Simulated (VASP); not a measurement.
Input of a VASP 6.6.1 run:

INCAR

```
SYSTEM = Ir
PREC     = Accurate       ! precision mode
ENCUT    = 520            ! plane-wave cutoff, eV
EDIFF    = 1E-6           ! SCF threshold, eV
ISMEAR   = 0              ! smearing method
SIGMA    = 0.15           ! smearing width, eV
LREAL    = .False.        ! projectors in reciprocal space
LASPH    = .True.         ! aspherical terms in the spheres
NELM     = 60             ! most SCF steps
ALGO     = Normal         ! electronic algorithm
ISIF     = 2              ! what is computed and relaxed
LWAVE    = .False.        ! write WAVECAR
LCHARG   = .False.        ! write CHGCAR
NBANDS   = 16             ! bands
```

KPOINTS

```
Automatic mesh
0
Gamma
  18 18 10
  0 0 0
```

File POSCAR:

```
Ir
1.0
    2.7052421931      0.0000000000      0.0000000000
   -1.3526210966      2.3428084626      0.0000000000
    0.0000000000      0.0000000000      4.5324000000
Ir
2
Direct
    0.6666666667      0.3333333333      0.7500000000
    0.3333333333      0.6666666667      0.2500000000
```

Potentials or basis: VASP PAW LDA potentials, release 64 (Ir).

Command:

```console
$ cat potpaw_LDA.64/Ir/POTCAR > POTCAR
$ mpirun -np 1 vasp_std > vasp.out
```

(1) Predict the band gap on the k mesh.

(2) Predict the pressure.

## Answers

(1) zero (bands 9 and 10 overlap by 3.45 eV).

(2) -9.5 GPa.

Caveat: the stress differs along the axes, from -17 to -6 GPa; spin-orbit coupling is left out, which moves the levels of the heavy elements.

Run time: the LDA single point behind this (2 atoms in its input) took 41 s on one MPI rank of Intel Xeon 6975P-C (Granite Rapids). The host was shared with other jobs.
